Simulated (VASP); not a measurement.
Write the native input for VASP 6.6.1 that does the following.

```yaml
Task: single point
Functional: RPBE
Potentials_or_basis: VASP PAW PBE potentials, release 64 (Pd, Pb_d, In_d)
Cutoff: 400 eV
k_mesh: 4 × 4 × 4, shifted
Occupations: fermi-dirac, width 0.057 eV
Spin: no spin polarisation
Dipole_correction: no
Further_INCAR_settings: ALGO = Normal; EDIFF = 1e-06; NBANDS = 46
```

The structure of InPd2Pb3 lies in POSCAR:

```
InPd2Pb3
1.0
   -3.5364570000      3.4361930000      2.9685000000
    3.4294270000     -3.4963230000      2.9134070000
    3.4758610000      3.4357270000     -3.0391350000
Pd Pb In
2 3 1
Direct
    0.2151200000      0.2574170000      0.9929520000
    0.7478740000      0.7354600000      0.0076910000
    0.6644250000      0.1427300000      0.8261230000
    0.1519310000      0.3185590000      0.4841410000
    0.8180450000      0.6361750000      0.4969780000
    0.3412320000      0.8310160000      0.1609690000
```

These files were run (other wordings do the same):

INCAR

```
  PREC = Accurate
  ENCUT = 400
  EDIFF = 1E-6
  ISMEAR = -1
  SIGMA = 0.057
  LREAL = False
  LASPH = True
  NELM = 120
  ALGO = Normal
  ISIF = 2
  LWAVE = False
  LCHARG = False
  GGA = RP
  NBANDS = 46
  GGA_COMPAT = False
```

KPOINTS

```
Automatic mesh
0
Gamma
  4 4 4
  0.5 0.5 0.5
```

Potentials or basis: VASP PAW PBE potentials, release 64 (Pd, Pb_d, In_d).

The run is started by

```sh
$ cat potpaw_PBE.64/Pd/POTCAR potpaw_PBE.64/Pb_d/POTCAR potpaw_PBE.64/In_d/POTCAR > POTCAR
$ mpirun -np 1 vasp_std > vasp.out
```

Results of the run:

```yaml
Pressure: 3.9 GPa
Largest_force: 0.988 eV/Å
Band_gap_on_the_k_mesh: zero (an odd number of electrons rules out a gap without spin polarisation)
```

Caveat: the cell stands under pressure; the PAW data sets were made with another functional, which shifts forces and pressure a little; spin-orbit coupling is left out, which moves the levels of the heavy elements.

Wall time 2 min on 1 thread of AMD EPYC 7R13 Processor (Zen 3), with other jobs on the host, peak memory 0.28 GiB.
